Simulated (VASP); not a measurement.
# Si in VASP: a series of runs

Si is run at these levels: PBE0, HSE06; tasks: single point.

All numbers are computed with VASP 6.6.1; they aren't measurements. Logs are shortened: lines on timing, memory, paths and dates and some standing lists are left out, and cuts for length are marked.

## 1. The cell of the first run

It takes space group R-3m (No. 166, trigonal). Conventional cell: a = 3.868 Å, b = 3.868 Å, c = 9.474 Å, α = 90.00°, β = 90.00°, γ = 120.00°. Si (site symmetry 3m) has 4 Si at 2.31 to 2.39 Å within 3.1 Å.

## 2. Single point, PBE0

The input, POSCAR:

```
Si
1.0
    0.0000000000      2.7350000000      2.7350000000
    2.7350000000      0.0000000000      2.7350000000
    2.7350000000      2.7350000000      0.0000000000
Si
2
Direct
    0.0063329097      0.0063329097      0.0063329097
    0.2500000000      0.2500000000      0.2500000000
```

The input, INCAR.step1:

```
PREC = Accurate
ENCUT = 400
EDIFF = 1E-5
ISMEAR = -1
SIGMA = 0.05
LREAL = F
LASPH = T
NELM = 120
ALGO = Normal
ISIF = 2
LWAVE = T
GGA = PE
NBANDS = 11
GGA_COMPAT = F
```

The input, INCAR.step2:

```
PREC = Accurate
ENCUT = 400
EDIFF = 1E-6
ISMEAR = -1
SIGMA = 0.05
LREAL = F
LASPH = T
NELM = 120
ALGO = Normal
ISIF = 2
LWAVE = F
LCHARG = T
GGA = PE
LHFCALC = T
AEXX = 0.25
PRECFOCK = Normal
LELF = T
LVHAR = T
ISTART = 1
NBANDS = 11
GGA_COMPAT = F
```

The input, KPOINTS:

```
regular mesh
0
Gamma
  4 4 4
```

Potentials or basis: VASP PAW PBE potentials, release 64 (Si).

Launch:

```sh
cat potpaw_PBE.64/Si/POTCAR > POTCAR
cp INCAR.step1 INCAR
mpirun -np 1 vasp_std > vasp.out
cp INCAR.step2 INCAR
mpirun -np 1 vasp_std > vasp.out
```

OUTCAR:

```text
PREC = Accurate
   ENCUT = 400
   EDIFF = 1E-6
   ISMEAR = -1
   LREAL = F
   LASPH = T
   NELM = 120
   ISIF = 2
   GGA = PE
   LHFCALC = T
   AEXX = 0.25
   PRECFOCK = Normal
   ISTART = 1

 ion  position               nearest neighbor table
   1  0.006  0.006  0.006-   2 2.31   2 2.39   2 2.39   2 2.39
   2  0.250  0.250  0.250-   1 2.31   1 2.39   1 2.39   1 2.39

  LATTYP: Found a face centered cubic cell.
 ALAT       =     5.4700000000

  Lattice vectors:

 A1 = (   0.0000000000,   2.7350000000,   2.7350000000)
 A2 = (   2.7350000000,   0.0000000000,   2.7350000000)
 A3 = (   2.7350000000,   2.7350000000,   0.0000000000)

Analysis of symmetry for initial positions (statically):
=====================================================================
 Subroutine PRICEL returns:
 Original cell was already a primitive cell.

 Routine SETGRP: Setting up the symmetry group for a
 face centered cubic supercell.

 Subroutine GETGRP returns: Found 12 space group operations
 (whereof  6 operations were pure point group operations)
 out of a pool of 48 trial point group operations.

The static configuration has the point symmetry C_3v.
 The point group associated with its full space group is D_3d.

Analysis of symmetry for dynamics (positions and initial velocities):
=====================================================================
 Subroutine PRICEL returns:
 Original cell was already a primitive cell.

 Routine SETGRP: Setting up the symmetry group for a
 face centered cubic supercell.

 Subroutine GETGRP returns: Found 12 space group operations
 (whereof  6 operations were pure point group operations)
 out of a pool of 48 trial point group operations.

The dynamic configuration has the point symmetry C_3v.
 The point group associated with its full space group is D_3d.

 Subroutine INISYM returns: Found 12 space group operations
 (whereof  6 operations are pure point group operations),
 and found     1 'primitive' translations

----------------------------------------------------------------------------------------

                                     Primitive cell

  volume of cell :      40.9168

  direct lattice vectors                    reciprocal lattice vectors
     0.000000000  2.735000000  2.735000000    -0.182815356  0.182815356  0.182815356
     2.735000000  0.000000000  2.735000000     0.182815356 -0.182815356  0.182815356
     2.735000000  2.735000000  0.000000000     0.182815356  0.182815356 -0.182815356
[... 88 lines left out ...]
   EFERMI_NEDOS =   21; number of points for ismear=-14 and -15
   IALGO  =     38    algorithm
   IMIX   =      1    mixing-type and parameters
     AMIX     =   0.40;   BMIX     =  1.00
     AMIX_MAG =   1.60;   BMIX_MAG =  1.00
  volume/ion in A,a.u.               =      20.46       138.06
  Fermi-wavevector in a.u.,A,eV,Ry     =   0.950176  1.795573 12.283814  0.902835
  Thomas-Fermi vector in A             =   2.078528
   LORBIT       =      0    0 simple, 1 ext, 2 COOP (PROOUT), +10 PAW based schemes
   GGA     = PE    functional components
   LHFCALC =     T    Hartree Fock is set to
   PRECFOCK=normal    Normal, Fast or Accurate (Low or Medium for compatibility)
   ENCUT4O =  -1.0   cutoff for four orbital integrals eV
   NKREDX  =     1    reduce k-point grid by
   NKREDY  =     1    reduce k-point grid by
   NKREDZ  =     1    reduce k-point grid by
   AEXX    =    0.2500 exact exchange contribution
   HFSCREEN=    0.0000 screening length (either q_TF or 0.3 A-1)
   HFSCREENC=   0.0000 screening length for correlation (either q_TF or 0.3 A-1)
   ENCUTFOCK=  -1.0 apply spherical cutoff to Coloumb kernel
   IVDW    =     0    specifies the selected vdW correction
   LEPSILON=     F    determine dielectric tensor
   LRPA    =     F    only Hartree local field effects (RPA)
 non-spin polarized calculation
  energy-cutoff  :      400.00
  volume of cell :       40.92
 maximum number of plane-waves:       754
 NGX is ok and might be reduce to    28

 number of electron       8.0000000 magnetization

 Free energy of the ion-electron system (eV)
  ---------------------------------------------------
  ext. energy  EPLUGINS =         0.00000000
  ---------------------------------------------------
  free energy    TOTEN  =       -13.41751033 eV

  energy without entropy =      -13.41751033  energy(sigma->0) =      -13.41751033

 E-fermi :   5.9685     XC(G=0):  -7.3747

 val. band max:        5.0736028149   @ k =   0.0000   0.0000   0.0000
 cond. band min:       6.8882263055   @ k =   0.5000   0.5000   0.0000
 fundamental gap:      1.8146234906
 Fermi energy:         5.9684663377

 k-point     1 :       0.0000    0.0000    0.0000
  band No.  band energies     occupation
      1      -8.2864      2.00000
      2       4.5137      2.00000
      3       5.0736      2.00000
      4       5.0736      2.00000
      5       8.8439      0.00000
      6       8.8439      0.00000
      7       9.1873      0.00000
      8       9.7404      0.00000
      9      14.3498      0.00000
     10      14.4417      0.00000
     11      14.4417      0.00000
[... 155 lines left out ...]
 k-point    13 :      -0.2500    0.5000    0.2500
  band No.  band energies     occupation
      1      -3.7093      2.00000
      2      -3.4302      2.00000
      3       0.7059      2.00000
      4       0.8555      2.00000
      5      10.5439      0.00000
      6      10.8222      0.00000
      7      11.5470      0.00000
      8      11.5854      0.00000
      9      17.4162      0.00000
     10      17.4812      0.00000
     11      19.8746      0.00000

------------------------ aborting loop because EDIFF is reached ----------------------------------------

  FORCE on cell =-STRESS in cart. coord.  units (eV):
  Direction    XX          YY          ZZ          XY          YZ          ZX
  --------------------------------------------------------------------------------------
  -------------------------------------------------------------------------------------
  Total       -0.3760148     -0.3760148     -0.3760148      0.3355537      0.3355537      0.3355537
  in kB      -14.7235821    -14.7235821    -14.7235821     13.1392529     13.1392529     13.1392529
  external PRESSURE =     -14.7235821 kB  Pullay stress =       0.0000000 kB

 VOLUME and BASIS-vectors are now :
 -----------------------------------------------------------------------------
  energy-cutoff  :      400.00
  volume of cell :       40.92
      direct lattice vectors                 reciprocal lattice vectors
     0.000000000  2.735000000  2.735000000    -0.182815356  0.182815356  0.182815356
     2.735000000  0.000000000  2.735000000     0.182815356 -0.182815356  0.182815356
     2.735000000  2.735000000  0.000000000     0.182815356  0.182815356 -0.182815356

 POSITION                                       TOTAL-FORCE (eV/Angst)
 -----------------------------------------------------------------------------------
      0.03464      0.03464      0.03464        -0.543094     -0.543094     -0.543094
      1.36750      1.36750      1.36750         0.543094      0.543094      0.543094
 -----------------------------------------------------------------------------------
    total drift:                                0.000000      0.000000      0.000000

  FREE ENERGIE OF THE ION-ELECTRON SYSTEM (eV)
  ---------------------------------------------------
  free  energy   TOTEN  =       -13.4175103271 eV

  energy  without entropy=      -13.4175103251  energy(sigma->0) =      -13.41751033
```

OUTCAR.step1:

```text
PREC = Accurate
   ENCUT = 400
   EDIFF = 1E-5
   ISMEAR = -1
   LREAL = F
[... 392 lines left out ...]
      0.03464      0.03464      0.03464        -0.508029     -0.508029     -0.508029
      1.36750      1.36750      1.36750         0.508029      0.508029      0.508029
 -----------------------------------------------------------------------------------
    total drift:                               -0.000000     -0.000000     -0.000000

  FREE ENERGIE OF THE ION-ELECTRON SYSTEM (eV)
  ---------------------------------------------------
  free  energy   TOTEN  =       -10.6393766795 eV

  energy  without entropy=      -10.6389838858  energy(sigma->0) =      -10.63918028
```

Wall time 1.8 min (1 thread of Intel Xeon 8481C, shared host); peak memory 0.15 GiB.

What came out:

* Free energy: -13.4175 eV
* Pressure: -1.5 GPa
* Largest force: 0.941 eV/Å
* Band gap on the k mesh: 1.81 eV (least direct gap 3.77 eV)

Forces in eV/Å, atoms in the order of the input:
```
Si  -0.543 -0.543 -0.543
Si   0.543  0.543  0.543
```

Levels at points of the mesh, in eV from the valence-band top:
```
           k point  band 2  band 3  band 4  band 5  band 6  band 7
(0.00, 0.00, 0.00)   -0.56    0.00    0.00    3.77    3.77    4.11
(0.50, 0.00, 0.00)   -7.74   -1.71   -1.31    2.72    4.47    4.91
(0.50, 0.50, 0.50)   -8.11   -1.43   -1.43    2.83    4.82    4.82
(0.50, 0.50, 0.00)   -8.69   -3.34   -3.22    1.81    1.99   11.88
```

Caveat: the k points lie up to 0.50 Å⁻¹ apart; the PAW data sets were made with another functional, which shifts forces and pressure a little. A k mesh can miss the band edges.

## 3. Single point, HSE06

Changes to POSCAR since step 2:

```diff
@@ -8,3 +8,3 @@
 Direct
-    0.0063329097      0.0063329097      0.0063329097
+    0.0000000000      0.0000000000      0.0000000000
     0.2500000000      0.2500000000      0.2500000000
```

The input, INCAR.step1:

```
ALGO = Normal ; EDIFF = 1E-5
ENCUT = 400 ; GGA = PE
GGA_COMPAT = F ; ISIF = 2
ISMEAR = -1 ; LASPH = T
LCHARG = F ; LREAL = F
LWAVE = T ; NBANDS = 11
NELM = 120 ; PREC = Accurate
SIGMA = 0.02
```

The input, INCAR.step2:

```
ALGO = Normal ; EDIFF = 1E-6
ENCUT = 400 ; GGA = PE
GGA_COMPAT = F ; HFSCREEN = 0.2079
ISIF = 2 ; ISMEAR = -1
ISTART = 1 ; LASPH = T
LCHARG = F ; LHFCALC = T
LREAL = F ; LWAVE = F
NBANDS = 11 ; NELM = 120
PREC = Accurate ; PRECFOCK = Normal
SIGMA = 0.02
```

The input, KPOINTS:

```
k-points
0
Gamma
  6 6 6
```

Potentials or basis: VASP PAW PBE potentials, release 64 (Si).

Launch:

```sh
cat potpaw_PBE.64/Si/POTCAR > POTCAR
cp INCAR.step1 INCAR
mpirun -np 1 vasp_std > vasp.out
cp INCAR.step2 INCAR
mpirun -np 1 vasp_std > vasp.out
```

It took 6.9 min on 1 thread of Intel Xeon 8481C, shared host; peak memory 0.25 GiB.

Results (log left out):

```yaml
Free_energy: -12.5283 eV
Pressure: -1.9 GPa
Band_gap_on_the_k_mesh: 1.33 eV (least direct gap 3.31 eV)
```

Levels at points of the mesh, in eV from the valence-band top:
| k point | band 1 | band 2 | band 3 | band 4 | band 5 | band 6 | band 7 | band 8 |
| --- | --- | --- | --- | --- | --- | --- | --- | --- |
| (0.00, 0.00, 0.00) | -13.13 | 0.00 | 0.00 | 0.00 | 3.31 | 3.31 | 3.31 | 4.06 |
| (0.50, 0.00, 0.00) | -10.59 | -7.60 | -1.29 | -1.29 | 2.16 | 4.15 | 4.15 | 8.59 |
| (0.50, 0.50, 0.00) | -8.59 | -8.59 | -3.07 | -3.07 | 1.33 | 1.33 | 11.29 | 11.29 |

Caveat: the PAW data sets were made with another functional, which shifts forces and pressure a little.
